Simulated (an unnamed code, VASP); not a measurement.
Given: the input of a run of VASP 6.6.1 on ZrO2.

File INCAR:

```
  PREC = Accurate
  ENCUT = 600
  EDIFF = 1E-7
  ISMEAR = -1
  SIGMA = 0.05
  LREAL = F
  LASPH = T
  NELM = 120
  ALGO = Normal
  ISIF = 3
  LWAVE = F
  LCHARG = F
  GGA = B5
  ALDAX = 1.0
  AGGAX = 1.0
  AGGAC = 1.0
  ALDAC = 0.0
  IBRION = 2
  NSW = 60
  EDIFFG = -0.01
  GGA_COMPAT = F
  NELMIN = 4
```

Contents of KPOINTS:

```
regular mesh
0
Gamma
  7 7 5
```

Contents of POSCAR:

```
ZrO2
1.0
    3.5961000000      0.0000000000      0.0000000000
    0.0000000000      3.5961000000      0.0000000000
    0.0000000000      0.0000000000      5.1770000000
Zr O
2 4
Direct
    0.5000000000      0.5000000000      0.5000000000
    0.0000000000      0.0000000000      0.0000000000
    0.5000000000      0.0000000000      0.7970000000
    0.5000000000      0.0000000000      0.2970000000
    0.0000000000      0.5000000000      0.7030000000
    0.0000000000      0.5000000000      0.2030000000
```

Potentials or basis: VASP PAW PBE potentials, release 64 (Zr_sv, O).

Run with:

```bash
$ cat potpaw_PBE.64/Zr_sv/POTCAR potpaw_PBE.64/O/POTCAR > POTCAR
$ mpirun -np 1 vasp_std > vasp.out
```

Q: Set up the same calculation for the unnamed code. Potentials there: unnamed-code PAW.

A: As run (the cutoff follows the program's own potentials):

input.yaml

```yaml
crystal:
  lattice:
    - [3.5961, 0.0, 0.0]
    - [0.0, 3.5961, 0.0]
    - [0.0, 0.0, 5.177]
  atoms:
    - { symbol: Zr, position: [0.5, 0.5, 0.5] }
    - { symbol: Zr, position: [0.0, 0.0, 0.0] }
    - { symbol: O, position: [0.5, 0.0, 0.797] }
    - { symbol: O, position: [0.5, 0.0, 0.297] }
    - { symbol: O, position: [0.0, 0.5, 0.703] }
    - { symbol: O, position: [0.0, 0.5, 0.203] }
hamiltonian:
  xc: blyp
  pseudopotentials: { kind: paw }
kpoints:
  mp_grid: { grid: [7, 7, 5] }
scf:
  occupations: { method: fermi_dirac, width: 0.05 }
output:
  forces: true
  stress: true
relax:
  f_tol: 0.01
  max_steps: 40
  cell: { stress_tol: 0.05 }
```

Potentials or basis: unnamed-code PAW.

Run with:

```sh
$ dft run input.yaml --threads 2 --pin off --max-ram 5632MiB --backend cpu --events-out ev --progress --plain --runs-dir out
```

Both were run:

|  | VASP | unnamed code | unnamed code less VASP |
| --- | --- | --- | --- |
| relaxed volume (Å³/atom) | 11.99 | 11.98 | -0.014 |
| relaxed length of the cell vector where the two differ most in proportion (Å) | 3.658 | 3.655 | -0.0021 |

VASP's potentials were made for PBE, not for BLYP.

Noted on the unnamed code's run: odd divisions of the mesh miss points on the zone boundary, where band edges often lie, so the gap on the mesh can be too wide; the plane-wave basis is chosen anew once the cell has moved, so the energies of steps on either side of that aren't comparable.

Run times:

- unnamed code: 9 s of wall time on 2 threads of an Intel Xeon 6975P-C (Granite Rapids), started by `dft run input.yaml --threads 2 --pin off --max-ram 5632MiB --backend cpu --events-out ev --progress --plain --runs-dir out`.

Each time is that of a single run on a shared host, so it is rough. The unnamed code's time covers its whole relaxation, of 10 steps. The unnamed code was a development build. These times show the scale of the cost.
